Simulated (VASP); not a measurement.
# Cd (C2/m) in VASP: further runs

The runs below take Cd through single point, with PBE.

Program: VASP 6.6.1. These are calculated values, not measurements. Logs are shortened: lines on timing, memory, paths and dates and some standing lists are left out, and cuts for length are marked.

**1. The cell of the first run**

The structure is monoclinic, space group C2/m (No. 12). The conventional cell has a = 5.160 Å, b = 2.979 Å, c = 5.618 Å, α = 90.00°, β = 90.00°, γ = 90.00°. Within 3.8 Å of Cd (site symmetry m) lie 12 Cd at 2.75 to 3.74 Å.

**2. Single point, PBE (atom 1 (Cd) moved by (+0.600, -0.300) A along y and z)**

Input file INCAR:

```
SYSTEM = Cd
  ALGO = Fast
  EDIFF = 1E-7
  ENCUT = 520
  GGA = PE
  ISIF = 2
  ISMEAR = 0
  LASPH = .True.
  LCHARG = .False.
  LREAL = .False.
  LWAVE = .False.
  NBANDS = 19
  NELM = 60
  PREC = Accurate
  SIGMA = 0.15
```

Input file KPOINTS:

```
k-points
0
Gamma
  18 18 8
  0 0 0
```

Input file POSCAR:

```
Cd
1.0
    2.9788725081      0.0000000000      0.0000000000
   -1.4894362540      2.5797792666      0.0000000000
    0.0000000000      0.0000000000      5.6176500000
Cd
2
Direct
    0.4496223523      0.8992447045      0.1965968866
    0.6666666667      0.3333333333      0.7500000000
```

Potentials or basis: VASP PAW PBE potentials, release 64 (Cd).

On the command line:

```
$ cat potpaw_PBE.64/Cd/POTCAR > POTCAR
$ mpirun -np 1 vasp_std > vasp.out
```

OUTCAR:

```text
SYSTEM = Cd
   EDIFF = 1E-7
   ENCUT = 520
   GGA = PE
   ISIF = 2
   ISMEAR = 0
   LASPH = .True.
   LREAL = .False.
   NELM = 60
   PREC = Accurate

 ion  position               nearest neighbor table
   1  0.450  0.899  0.197-   2 2.75   2 3.26   2 3.26   2 3.30   2 3.74   2 3.74
   2  0.667  0.333  0.750-   1 2.75   1 3.26   1 3.26   1 3.30   1 3.74   1 3.74

  LATTYP: Found a hexagonal cell.
 ALAT       =     2.9788725081
 C/A-ratio  =     1.8858309594

  Lattice vectors:

 A1 = (   2.9788725081,   0.0000000000,   0.0000000000)
 A2 = (  -1.4894362540,   2.5797792666,   0.0000000000)
 A3 = (   0.0000000000,   0.0000000000,   5.6176500000)

Analysis of symmetry for initial positions (statically):
=====================================================================
 Subroutine PRICEL returns:
 Original cell was already a primitive cell.

 Routine SETGRP: Setting up the symmetry group for a
 hexagonal supercell.

 Subroutine GETGRP returns: Found  4 space group operations
 (whereof  2 operations were pure point group operations)
 out of a pool of 24 trial point group operations.

The static configuration has the point symmetry C_1h.
 The point group associated with its full space group is C_2h.

Analysis of symmetry for dynamics (positions and initial velocities):
=====================================================================
 Subroutine PRICEL returns:
 Original cell was already a primitive cell.

 Routine SETGRP: Setting up the symmetry group for a
 hexagonal supercell.

 Subroutine GETGRP returns: Found  4 space group operations
 (whereof  2 operations were pure point group operations)
 out of a pool of 24 trial point group operations.

The dynamic configuration has the point symmetry C_1h.
 The point group associated with its full space group is C_2h.

 Subroutine INISYM returns: Found  4 space group operations
 (whereof  2 operations are pure point group operations),
 and found     1 'primitive' translations

----------------------------------------------------------------------------------------

                                     Primitive cell

  volume of cell :      43.1707

  direct lattice vectors                    reciprocal lattice vectors
     2.978872508  0.000000000  0.000000000     0.335697482  0.193815032  0.000000000
    -1.489436254  2.579779267  0.000000000     0.000000000  0.387630063  0.000000000
     0.000000000  0.000000000  5.617650000     0.000000000  0.000000000  0.178010378

  length of vectors
     2.978872508  2.978872508  5.617650000     0.387630063  0.387630063  0.178010378

  position of ions in fractional coordinates (direct lattice)
     0.449622352  0.899244704  0.196596887
     0.666666667  0.333333333  0.750000000

  ion indices of the primitive-cell ions
   primitive index   ion index
                 1           1
                 2           2

----------------------------------------------------------------------------------------

 KPOINTS: k-points

Automatic generation of k-mesh.
 Grid dimensions read from file:
 generate k-points for:   18   18    8

 Generating k-lattice:

  Cartesian coordinates                     Fractional coordinates (reciprocal lattice)
     0.018649860  0.010767502  0.000000000     0.055555556 -0.000000000  0.000000000
     0.000000000  0.021535004  0.000000000     0.000000000  0.055555556  0.000000000
     0.000000000  0.000000000  0.022251297     0.000000000  0.000000000  0.125000000

  Length of vectors
     0.021535004  0.021535004  0.022251297

  Shift w.r.t. Gamma in fractional coordinates (k-lattice)
     0.000000000  0.000000000  0.000000000

 Subroutine IBZKPT returns following result:
 ===========================================

 Found    695 irreducible k-points:

 Following reciprocal coordinates:
            Coordinates               Weight
  0.000000  0.000000  0.000000      1.000000
  0.055556 -0.000000  0.000000      4.000000
  0.000000  0.055556  0.000000      2.000000
  0.111111 -0.000000  0.000000      4.000000
  0.000000  0.111111  0.000000      2.000000
  0.166667  0.000000  0.000000      4.000000
[... 16 lines left out ...]
 -0.055556  0.166667  0.000000      4.000000
 -0.166667  0.111111  0.000000      4.000000
 [... further k-points ...]
   k-points           NKPTS =    695   k-points in BZ     NKDIM =    695   number of bands    NBANDS=     19
   number of dos      NEDOS =    301   number of ions     NIONS =      2
   total plane-waves  NPLWV =  24192
   dimension x,y,z NGX =    24 NGY =   24 NGZ =   42
   dimension x,y,z NGXF=    48 NGYF=   48 NGZF=   84
   ions per type =               2
   NGX,Y,Z   is equivalent  to a cutoff of  13.39, 13.39, 12.43 a.u.
   NGXF,Y,Z  is equivalent  to a cutoff of  26.79, 26.79, 24.86 a.u.
 SYSTEM =  Cd
   PREC   = accura    normal or accurate (medium, high low for compatibility)
   ISTART =      0    job   : 0-new  1-cont  2-samecut
   ICHARG =      2    charge: 1-file 2-atom 10-const
   ISPIN  =      1    spin polarized calculation?
   LNONCOLLINEAR =      F non collinear calculations
   LSORBIT =      F    spin-orbit coupling
   LASPH  =      T    aspherical Exc in radial PAW
   ENCUT  =  520.0 eV  38.22 Ry    6.18 a.u.   5.54  5.54 10.45*2*pi/ulx,y,z
   NELM   =     60;   NELMIN=  2; NELMDL= -5     # of ELM steps
   EDIFF  = 0.1E-06   stopping-criterion for ELM
   LREAL  =      F    real-space projection
   EDIFFG = 0.1E-05   stopping-criterion for IOM
   NSW    =      0    number of steps for IOM
   IBRION =     -1    ionic relax: 0-MD 1-quasi-New 2-CG
   NFREE  =      0    steps in history (QN), initial steepest desc. (CG)
   ISIF   =      2    stress and relaxation
   ISYM   =      2    0-nonsym 1-usesym 2-fastsym
   POTIM  = 0.5000    time-step for ionic-motion
   TEBEG  =    0.0;   TEEND  =   0.0 temperature during run
   PSTRESS=    0.0 pullay stress
   NELECT =      24.0000    total number of electrons
   NUPDOWN=      -1.0000    fix difference up-down
   EMIN   =  10.00;   EMAX   =-10.00  energy-range for DOS
   EFERMI =   0.00;   METHOD = LEGACY
   ISMEAR =     0;   SIGMA  =   0.15  broadening in eV -4-tet -1-fermi 0-gaus
   EFERMI_NEDOS =   21; number of points for ismear=-14 and -15
   IALGO  =     68    algorithm
   IMIX   =      4    mixing-type and parameters
     AMIX     =   0.40;   BMIX     =  1.00
[... 18 lines left out ...]
   NGX = 11   NGY = 11   NGZ = 21

 number of electron      23.9999998 magnetization

 Free energy of the ion-electron system (eV)
  ---------------------------------------------------
  ext. energy  EPLUGINS =         0.00000000
  ---------------------------------------------------
  free energy    TOTEN  =        -1.25721552 eV

  energy without entropy =       -1.25162911  energy(sigma->0) =       -1.25442232

 E-fermi :   3.0754     XC(G=0): -10.9982

 val. band max:        3.0728624668   @ k =   0.0000   0.0000   0.2500
 cond. band min:       3.0802217804   @ k =   0.1111  -0.2778   0.1250
 fundamental gap:      0.0073593137
 Fermi energy:         3.0754230701

 k-point     1 :       0.0000    0.0000    0.0000
  band No.  band energies     occupation
      1      -6.9579      2.00000
      2      -6.8559      2.00000
      3      -6.3411      2.00000
      4      -6.3360      2.00000
      5      -6.3294      2.00000
      6      -6.2797      2.00000
[... 11 lines left out ...]
     18      18.2453      0.00000
     19      18.5872      0.00000

 k-point     2 :       0.0556   -0.0000    0.0000
  band No.  band energies     occupation
      1      -6.9306      2.00000
      2      -6.8298      2.00000
      3      -6.3548      2.00000
      4      -6.3379      2.00000
      5      -6.3046      2.00000
      6      -6.2563      2.00000
[... 11 lines left out ...]
     18      17.5131      0.00000
     19      19.2450      0.00000

 k-point     3 :       0.0000    0.0556    0.0000
  band No.  band energies     occupation
      1      -6.9345      2.00000
      2      -6.8269      2.00000
      3      -6.3549      2.00000
      4      -6.3131      2.00000
      5      -6.3027      2.00000
      6      -6.2621      2.00000
[... 11 lines left out ...]
     18      17.5050      0.00000
     19      18.7914      0.00000

 k-point     4 :       0.1111   -0.0000    0.0000
  band No.  band energies     occupation
      1      -6.8620      2.00000
      2      -6.7695      2.00000
      3      -6.4088      2.00000
      4      -6.3506      2.00000
      5      -6.2219      2.00000
      6      -6.1738      2.00000
[... 11 lines left out ...]
     18      17.5229      0.00000
     19      18.8947      0.00000

 k-point     5 :       0.0000    0.1111    0.0000
  band No.  band energies     occupation
      1      -6.8892      2.00000
      2      -6.7389      2.00000
      3      -6.4033      2.00000
      4      -6.2727      2.00000
      5      -6.2318      2.00000
      6      -6.2262      2.00000
[... 11 lines left out ...]
     18      17.4498      0.00000
     19      18.9661      0.00000

 k-point     6 :       0.1667    0.0000    0.0000
  band No.  band energies     occupation
      1      -6.7965      2.00000
      2      -6.7137      2.00000
      3      -6.4964      2.00000
      4      -6.3426      2.00000
      5      -6.1262      2.00000
      6      -6.0752      2.00000
[... 11 lines left out ...]
     18      16.7331      0.00000
     19      17.1880      0.00000

 k-point     7 :       0.0000    0.1667    0.0000
  band No.  band energies     occupation
      1      -6.8681      2.00000
      2      -6.6039      2.00000
      3      -6.4683      2.00000
      4      -6.3304      2.00000
      5      -6.1175      2.00000
      6      -6.1045      2.00000
[... 11 lines left out ...]
     18      16.7157      0.00000
     19      17.1575      0.00000

 k-point     8 :       0.2222   -0.0000    0.0000
  band No.  band energies     occupation
      1      -6.8055      2.00000
      2      -6.6613      2.00000
      3      -6.6008      2.00000
      4      -6.4103      2.00000
      5      -6.1005      2.00000
      6      -5.9242      2.00000
[... 256 lines left out ...]
 k-point    20 :       0.0556    0.0556    0.0000
  band No.  band energies     occupation
      1      -6.8925      2.00000
      2      -6.7767      2.00000
      3      -6.3743      2.00000
      4      -6.3288      2.00000
      5      -6.2576      2.00000
      6      -6.2091      2.00000
[... 11 lines left out ...]
     18      18.1989      0.00000
     19      18.8027      0.00000

 k-point    21 :      -0.1111    0.0556    0.0000
  band No.  band energies     occupation
      1      -6.8773      2.00000
      2      -6.7880      2.00000
      3      -6.3786      2.00000
      4      -6.3682      2.00000
      5      -6.2405      2.00000
      6      -6.2268      2.00000
[... 11 lines left out ...]
     18      17.5350      0.00000
     19      19.4467      0.00000

 k-point    22 :       0.1111    0.0556    0.0000
  band No.  band energies     occupation
      1      -6.8255      2.00000
      2      -6.7146      2.00000
      3      -6.4257      2.00000
      4      -6.3454      2.00000
      5      -6.1823      2.00000
      6      -6.1195      2.00000
[... 11 lines left out ...]
     18      17.8540      0.00000
     19      18.1008      0.00000

 k-point    23 :      -0.0556    0.1667    0.0000
  band No.  band energies     occupation
      1      -6.8546      2.00000
      2      -6.6693      2.00000
      3      -6.4293      2.00000
      4      -6.3150      2.00000
      5      -6.1772      2.00000
      6      -6.1647      2.00000
[... 11 lines left out ...]
     18      17.9181      0.00000
     19      18.0849      0.00000

 k-point    24 :      -0.1667    0.1111    0.0000
  band No.  band energies     occupation
      1      -6.7959      2.00000
      2      -6.7298      2.00000
      3      -6.4362      2.00000
      4      -6.3955      2.00000
      5      -6.1804      2.00000
      6      -6.0960      2.00000
[... 11 lines left out ...]
     18      17.4032      0.00000
     19      18.2014      0.00000

 [... further k-points ...]

------------------------ aborting loop because EDIFF is reached ----------------------------------------

  FORCE on cell =-STRESS in cart. coord.  units (eV):
  Direction    XX          YY          ZZ          XY          YZ          ZX
  --------------------------------------------------------------------------------------
  -------------------------------------------------------------------------------------
  Total        1.5868504      1.4050057      2.3740120      0.0000000     -0.7118242     -0.0000000
  in kB       58.8921536     52.1434229     88.1057683      0.0000000    -26.4176513     -0.0000000
  external PRESSURE =      66.3804483 kB  Pullay stress =       0.0000000 kB

 VOLUME and BASIS-vectors are now :
 -----------------------------------------------------------------------------
  energy-cutoff  :      520.00
  volume of cell :       43.17
      direct lattice vectors                 reciprocal lattice vectors
     2.978872508  0.000000000  0.000000000     0.335697482  0.193815032  0.000000000
    -1.489436254  2.579779267  0.000000000     0.000000000  0.387630063  0.000000000
     0.000000000  0.000000000  5.617650000     0.000000000  0.000000000  0.178010378

 POSITION                                       TOTAL-FORCE (eV/Angst)
 -----------------------------------------------------------------------------------
      0.00000      2.31985      1.10441        -0.000000     -0.385773      1.068753
      1.48944      0.85993      4.21324         0.000000      0.385773     -1.068753
 -----------------------------------------------------------------------------------
    total drift:                               -0.000000      0.000011      0.000003

  FREE ENERGIE OF THE ION-ELECTRON SYSTEM (eV)
  ---------------------------------------------------
  free  energy   TOTEN  =        -1.2572155221 eV

  energy  without entropy=       -1.2516291142  energy(sigma->0) =       -1.25442232
```

It took 8 min on 1 thread of AMD EPYC 7R43 (Zen 3), shared host; peak memory 0.48 GiB.

Results:

| Item | Value |
| --- | --- |
| Free energy | -1.2572 eV |
| Pressure | 6.6 GPa |
| Largest force | 1.136 eV/Å |
| Band gap on the k mesh | zero (bands 12 and 13 overlap by 4.58 eV) |

Forces on the atoms (eV/Å):
```
Cd   0.000 -0.386  1.069
Cd   0.000  0.386 -1.069
```

Levels at points of the mesh, in eV from the Fermi level:
```
           k point  band 9  band 10  band 11  band 12  band 13  band 14  band 15  band 16
(0.00, 0.00, 0.00)   -8.83    -8.68    -8.57    -3.08    -3.03    10.90    14.02    14.42
(0.50, 0.00, 0.00)   -8.36    -8.34    -2.61    -1.85     1.57     2.52     3.43     5.97
(0.00, 0.50, 0.00)   -8.40    -8.33    -2.37    -2.18     2.18     2.76     3.78     4.72
(0.00, 0.00, 0.50)   -8.69    -8.62    -8.18    -6.78     2.84     4.64    14.66    14.67
(0.50, 0.00, 0.50)   -8.36    -8.36    -1.74    -1.53    -0.07    -0.07     7.95     9.34
(0.00, 0.50, 0.50)   -8.39    -8.34    -1.88    -1.85     0.24     0.27     7.78     8.16
```

Caveat: the cell differs from its parent crystal (atom 1 (Cd) moved by (+0.600, -0.300) A along y and z); the cell stands under pressure; forces of over 1 eV/Å act on the atoms, so gaps and moduli don't describe the material at rest.

**3. Single point, PBE (atom 1 (Cd) moved by (-0.300, -0.300) A along y and z)**

Input file INCAR:

```
PREC = Accurate ; ENCUT = 520
EDIFF = 1E-7 ; ISMEAR = 0
SIGMA = 0.15 ; LREAL = F
LASPH = T ; NELM = 100
ALGO = Fast ; ISIF = 2
LWAVE = F ; LCHARG = F
GGA = PE ; NBANDS = 19
```

Input file KPOINTS:

```
regular mesh
0
Gamma
  18 18 8
```

Changes to POSCAR since step 2:

```diff
@@ -8,3 +8,3 @@
 Direct
-    0.4496223523      0.8992447045      0.1965968866
+    0.2751888239      0.5503776477      0.1965968866
     0.6666666667      0.3333333333      0.7500000000
```

Potentials or basis: VASP PAW PBE potentials, release 64 (Cd).

On the command line:

```
$ cat potpaw_PBE.64/Cd/POTCAR > POTCAR
$ mpirun -np 1 vasp_std > vasp.out
```

Wall time 6.9 min (1 thread of AMD EPYC 7R43 (Zen 3), shared host); peak memory 0.49 GiB.

Results (log left out):

| Property | Result |
| --- | --- |
| Free energy | -1.3520 eV |
| Pressure | 5.2 GPa |
| Largest force | 0.795 eV/Å |
| Band gap on the k mesh | zero (bands 12 and 13 overlap by 4.47 eV) |

Forces in eV/Å, atoms in the order of the input:
```
Cd   0.000  0.087  0.790
Cd   0.000 -0.087 -0.790
```

Stress tensor (GPa, compression positive):
```
4.42 0.00 0.00
0.00 5.35 0.59
0.00 0.59 5.81
```

Levels at points of the mesh, in eV from the Fermi level:
| k point | band 10 | band 11 | band 12 | band 13 | band 14 | band 15 |
| --- | --- | --- | --- | --- | --- | --- |
| (0.00, 0.00, 0.00) | -8.73 | -8.53 | -3.14 | -3.05 | 10.86 | 14.04 |
| (0.50, 0.00, 0.00) | -8.35 | -2.46 | -2.14 | 2.07 | 2.81 | 3.49 |
| (0.00, 0.50, 0.00) | -8.37 | -2.63 | -1.87 | 1.56 | 2.50 | 3.38 |
| (0.00, 0.00, 0.50) | -8.61 | -8.22 | -6.80 | 2.80 | 4.59 | 14.46 |
| (0.50, 0.00, 0.50) | -8.36 | -1.90 | -1.83 | 0.19 | 0.23 | 7.71 |
| (0.00, 0.50, 0.50) | -8.37 | -1.77 | -1.55 | -0.09 | -0.08 | 7.93 |

Caveat: the cell differs from its parent crystal (atom 1 (Cd) moved by (-0.300, -0.300) A along y and z); the cell stands under pressure.

**4. Single point, PBE (atom 1 (Cd) moved by (+0.300, -0.300) A along y and z)**

Input file INCAR:

```
SYSTEM = Cd
PREC = Accurate
ENCUT = 520
EDIFF = 1E-7
ISMEAR = 0
SIGMA = 0.15
LREAL = .FALSE.
LASPH = .TRUE.
NELM = 100
ALGO = Fast
ISIF = 2
LWAVE = .FALSE.
LCHARG = .FALSE.
GGA = PE
NBANDS = 19
```

Input file KPOINTS:

```
regular mesh
0
G
  18 18 8
  0 0 0
```

Changes to POSCAR since step 3:

```diff
@@ -8,3 +8,3 @@
 Direct
-    0.2751888239      0.5503776477      0.1965968866
+    0.3914778428      0.7829556856      0.1965968866
     0.6666666667      0.3333333333      0.7500000000
```

On the command line:

```
$ cat potpaw_PBE.64/Cd/POTCAR > POTCAR
$ mpirun -np 1 vasp_std > vasp.out
```

Run time: 6.6 min. Hardware: 1 thread of AMD EPYC 7R43 (Zen 3), shared host; peak memory 0.49 GiB.

The run converged. Its results:

```yaml
Free_energy: -1.3424 eV
Pressure: 5.3 GPa
Largest_force: 0.837 eV/Å
Band_gap_on_the_k_mesh: zero (bands 12 and 13 overlap by 4.55 eV)
```

Forces on the atoms (eV/Å):
```
Cd   0.000 -0.181  0.817
Cd   0.000  0.181 -0.817
```

Stress tensor (GPa, compression positive):
```
 5.15  0.00  0.00
 0.00  4.69 -1.23
 0.00 -1.23  6.13
```

Levels at points of the mesh, in eV from the Fermi level:
| k point | band 8 | band 9 | band 10 | band 11 | band 12 | band 13 | band 14 | band 15 | band 16 | band 17 |
| --- | --- | --- | --- | --- | --- | --- | --- | --- | --- | --- |
| (0.00, 0.00, 0.00) | -9.00 | -8.81 | -8.73 | -8.55 | -3.13 | -3.05 | 10.86 | 13.95 | 14.40 | 14.89 |
| (0.50, 0.00, 0.00) | -8.56 | -8.38 | -8.37 | -2.59 | -1.95 | 1.70 | 2.79 | 3.22 | 5.65 | 8.36 |
| (0.00, 0.50, 0.00) | -8.66 | -8.41 | -8.34 | -2.38 | -2.23 | 2.29 | 2.59 | 3.88 | 4.55 | 8.19 |
| (0.00, 0.00, 0.50) | -8.78 | -8.72 | -8.63 | -8.21 | -6.80 | 2.81 | 4.59 | 14.47 | 14.73 | 15.37 |
| (0.50, 0.00, 0.50) | -8.57 | -8.38 | -8.37 | -1.82 | -1.66 | 0.02 | 0.04 | 7.79 | 8.97 | 9.27 |
| (0.00, 0.50, 0.50) | -8.56 | -8.41 | -8.35 | -1.91 | -1.88 | 0.24 | 0.27 | 7.78 | 8.05 | 9.27 |

Caveat: the cell differs from its parent crystal (atom 1 (Cd) moved by (+0.300, -0.300) A along y and z); the cell stands under pressure.

**5. Summary**

```csv
cell,gap on the mesh (eV),pressure (GPa),largest force (eV/Å)
"as given, atomic positions A",none,6.6,1.14
"as given, atomic positions B",none,5.2,0.79
"as given, atomic positions C",none,5.3,0.84
```

Alike in all rows: task single point; level PBE; potentials or basis VASP PAW PBE potentials, release 64 (Cd); no spin polarisation; k mesh 18 × 18 × 8; cutoff (eV) 520; smearing gaussian 0.15 eV.

Caveats: the cell stands under pressure; forces of over 1 eV/Å act on the atoms, so gaps and moduli don't describe the material at rest (at least some runs).

Absolute energies hang on the potentials; compare differences alone.
